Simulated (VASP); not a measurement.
Set up this calculation in VASP 6.6.1, as the native input.

* Task: single point
* Functional: PBE
* Potentials or basis: VASP PAW PBE potentials, release 64 (Mo_sv, S)
* Cutoff: 400 eV
* k mesh: 6 × 6 × 1
* Occupations: fermi-dirac, width 0.02 eV
* Spin: collinear spin, zero start
* Starting moments: [0.0, 0.0, 0.0] μB
* Dipole correction: yes
* Further INCAR settings: ALGO = Normal; EDIFF = 1e-06; NBANDS = 24; NELMDL = -8

The structure of MoS2 lies in POSCAR:

```
MoS2
1.0
    3.2137650104      0.0000000000      0.0000000000
   -1.6068825052      2.7832021408      0.0000000000
    0.0000000000      0.0000000000     30.1028110312
Mo S
1 2
Direct
    0.0000000000      0.0000000000      0.2989754010
    0.3333333333      0.6666666667      0.3506585513
    0.6666666667      0.3333333333      0.2472922507
```

One way to write it, as run:

INCAR

```
ALGO = Normal
DIPOL = 0.5 0.5 0.299
EDIFF = 1E-6
ENCUT = 400
GGA = PE
GGA_COMPAT = F
IDIPOL = 3
ISIF = 2
ISMEAR = -1
ISPIN = 2
LASPH = T
LCHARG = F
LDIPOL = T
LMAXMIX = 4
LORBIT = 11
LREAL = F
LWAVE = F
MAGMOM = 0 0 0
NBANDS = 24
NELM = 200
NELMDL = -8
PREC = Accurate
SIGMA = 0.02
```

KPOINTS

```
k-points
0
Gamma
  6 6 1
```

Potentials or basis: VASP PAW PBE potentials, release 64 (Mo_sv, S).

Launch:

```sh
$ cat potpaw_PBE.64/Mo_sv/POTCAR potpaw_PBE.64/S/POTCAR > POTCAR
$ mpirun -np 1 vasp_std > vasp.out
```

It gave:

The largest force is 0.226 eV/Å and the band gap on the k mesh is zero (filled and empty bands overlap). The net moment is 0.00 μB per cell and the valence electrons inside the program's atomic spheres are Mo 12.38; S 3.69.

Caveat: the k points lie up to 0.38 Å⁻¹ apart, too coarse for converged energies and pressures of a metal.

Wall time 5 min on 1 thread of Intel Xeon 8259CL (shared host), peak memory 0.36 GiB.
